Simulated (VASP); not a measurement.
Input of a VASP 6.6.1 run:

The input INCAR:

```
PREC = Accurate
ENCUT = 520
EDIFF = 1E-6
ISMEAR = -1
SIGMA = 0.1
LREAL = F
LASPH = T
NELM = 150
ALGO = Normal
ISIF = 2
LWAVE = F
LCHARG = F
ISPIN = 2
MAGMOM = 1.8 1.8 1.8 1.8 1.8 1.8 1.8 1.8 1.8 1.8 1.8 1.8
LORBIT = 11
LMAXMIX = 4
GGA = PS
IBRION = 2
NSW = 45
EDIFFG = -0.08
KPAR = 2
```

Contents of KPOINTS:

```
regular mesh
0
Gamma
  3 3 1
```

Contents of POSCAR:

```
Co
1.0
    5.0200000000      0.0000000000      0.0000000000
    2.5100000000      4.3474480000      0.0000000000
    0.0000000000      0.0000000000     16.0712200000
Co
12
Selective dynamics
Direct
    0.0000000000      0.0000000000      0.0622230000  F F F
    0.5000000000      0.0000000000      0.0622230000  F F F
    0.0000000000      0.5000000000      0.0622230000  F F F
    0.5000000000      0.5000000000      0.0622230000  F F F
   -0.1666667000      0.3333333000      0.1888849000  T T T
    0.3333333000      0.3333333000      0.1888849000  T T T
   -0.1666667000      0.8333333000      0.1888849000  T T T
    0.3333333000      0.8333333000      0.1888849000  T T T
    0.0000000000      0.0000000000      0.3155467000  T T T
    0.5000000000      0.0000000000      0.3155467000  T T T
    0.0000000000      0.5000000000      0.3155467000  T T T
    0.5000000000      0.5000000000      0.3155467000  T T T
```

Potentials or basis: VASP PAW PBE potentials, release 64 (Co).

The run is started by

```console
$ cat potpaw_PBE.64/Co/POTCAR > POTCAR
$ mpirun -np 4 vasp_std > vasp.out
```

Question: Predict the energy gained by relaxing.

Answer: 27.7 meV/atom.

Question: Estimate the net moment.

Answer: 20.57 μB per cell.

Question: Predict the site moments.

Answer: Co +1.74, +1.68, +1.75 (each value once) μB.

Final structure:
```cif
data_structure
_symmetry_space_group_name_H-M 'P 1'
_symmetry_Int_Tables_number 1
_cell_length_a 5.0200
_cell_length_b 5.0200
_cell_length_c 16.0712
_cell_angle_alpha 90.000
_cell_angle_beta 90.000
_cell_angle_gamma 60.000
_cell_volume 350.74
loop_
_atom_site_label
_atom_site_type_symbol
_atom_site_fract_x
_atom_site_fract_y
_atom_site_fract_z
_atom_site_occupancy
Co1 Co 0.00000 0.00000 0.06222 1
Co2 Co 0.50000 0.00000 0.06222 1
Co3 Co 0.00000 0.50000 0.06222 1
Co4 Co 0.50000 0.50000 0.06222 1
Co5 Co 0.83333 0.33333 0.18194 1
Co6 Co 0.33333 0.33333 0.18194 1
Co7 Co 0.83333 0.83333 0.18194 1
Co8 Co 0.33333 0.83333 0.18194 1
Co9 Co 0.00000 0.00000 0.30206 1
Co10 Co 0.50000 0.00000 0.30206 1
Co11 Co 0.00000 0.50000 0.30206 1
Co12 Co 0.50000 0.50000 0.30206 1
```

Caveat: the k points lie up to 0.48 Å⁻¹ apart; there is no dipole correction, which matters where the two faces differ.

Run time: the PBEsol relaxation behind this (12 atoms in its input) took 12 min of wall time on 4 MPI ranks of AMD EPYC 7R13 (Zen 3). The host was shared with other jobs, which can slow a run.
